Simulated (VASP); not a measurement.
The system is Ti2Ru.

```
CELL_PARAMETERS angstrom
0.00000 3.77530 3.77530
3.77530 0.00000 3.77530
3.77530 3.77530 0.00000
ATOMIC_POSITIONS crystal
Ti 0.12500 0.62500 0.12500
Ti 0.12500 0.12500 0.12500
Ti 0.62500 0.12500 0.12500
Ti 0.12500 0.12500 0.62500
Ru 0.75000 0.75000 0.75000
Ru 0.50000 0.50000 0.50000
```

The cell was generated, and may not be a known phase.

```yaml
Program: VASP 6.6.1
Task: relaxation of cell and atoms
Functional: PBE
Potentials_or_basis: VASP PAW PBE potentials, release 64 (Ti_sv, Ru_pv)
Cutoff: 500 eV
k_mesh: 4 × 4 × 4
Occupations: gaussian, width 0.1 eV
Spin: no spin polarisation
```

At the start: pressure -16.3 GPa; volume 17.94 Å³/atom.

Problem. How do energy, volume and symmetry change on relaxing?

Solution. Over 4 steps the energy falls by 151.3 meV/atom and the volume is 15.34 Å³/atom (-14.5 %); space group Fd-3m (No. 227, to 0.1 Å) before and after.

The path:
```csv
step,energy change (eV),largest force (eV/Å),pressure (GPa),volume (Å³)
1,0.0000,0.0000,-16.33,107.62
2,-0.2348,0.0000,22.95,81.58
3,-0.9074,0.0000,-0.46,92.31
4,-0.9078,0.0000,0.02,92.02
```

Final structure:
```yaml
crystal:
  lattice:
    - [0.00000, 3.58333, 3.58333]
    - [3.58333, 0.00000, 3.58333]
    - [3.58333, 3.58333, 0.00000]
  atoms:
    - { symbol: Ti, position: [0.12500, 0.62500, 0.12500] }
    - { symbol: Ti, position: [0.12500, 0.12500, 0.12500] }
    - { symbol: Ti, position: [0.62500, 0.12500, 0.12500] }
    - { symbol: Ti, position: [0.12500, 0.12500, 0.62500] }
    - { symbol: Ru, position: [0.75000, 0.75000, 0.75000] }
    - { symbol: Ru, position: [0.50000, 0.50000, 0.50000] }
```

Caveat: the k points lie up to 0.38 Å⁻¹ apart in the final cell.

Timing: the PBE cell relaxation behind this (6 atoms in its input) took 4.9 min of wall time on one MPI rank of Intel Xeon 8481C. Launch command: `mpirun -np 1 vasp_std > vasp.out`. The host was shared with other jobs, which can slow a run.
